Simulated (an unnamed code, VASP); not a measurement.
Al3GaN4: VASP beside the unnamed code

```
Al Ga N
1.0
     3.14201    0.00000    0.00000
     0.00000    3.14201    0.00000
     0.00000    0.00000    8.85999
Al Ga N
3 1 4
Direct
  0.50000 0.50000 0.25417
  0.00000 0.00000 0.50000
  0.50000 0.50000 0.74583
  0.00000 0.00000 0.00000
  0.50000 0.00000 0.13279
  0.00000 0.50000 0.37697
  0.50000 0.00000 0.62303
  0.00000 0.50000 0.86721
```

Alike in both runs: task relaxation of cell and atoms; functional PBE; k mesh 8 × 8 × 4; occupations gaussian, width 0.02 eV; no spin polarisation.

```csv
,VASP,unnamed code
version,VASP 6.6.1,unnamed code
potentials or method,"VASP PAW PBE potentials, release 64 (Al, Ga_d, N)","scalar-relativistic, plane waves, PAW"
plane-wave cutoff (eV),600,420
valence electrons in the cell,42,42
```

The unnamed code gave:

- gap on the k mesh at the Fermi level, each at its own relaxed structure (eV): 3.21
- relaxed volume (Å³/atom): 10.93
- relaxed length of the cell vector where the two differ most in proportion (Å): 3.142

Task: Estimate VASP's values.

Result: gap on the k mesh at the Fermi level, each at its own relaxed structure (eV): 3.23; relaxed volume (Å³/atom): 10.91; relaxed length of the cell vector where the two differ most in proportion (Å): 3.140.

How long it took:

|  | VASP | unnamed code |
| --- | --- | --- |
| wall time | not given | 2.3 s |
| run on | 1 core | 4 threads |
| processor | virtual AMD Turin | AMD EPYC 9R45 (Zen 5) |
| launch command | `mpirun -np 1 vasp_std > vasp.out` | `dft run input.yaml --threads 4 --pin off --max-ram 8192MiB --backend cpu --events-out ev --progress --plain --runs-dir out` |

Each time is that of a single run on a host shared with other jobs, which can slow it. The unnamed code's time covers its whole relaxation, of 2 steps. The unnamed code was a development build.
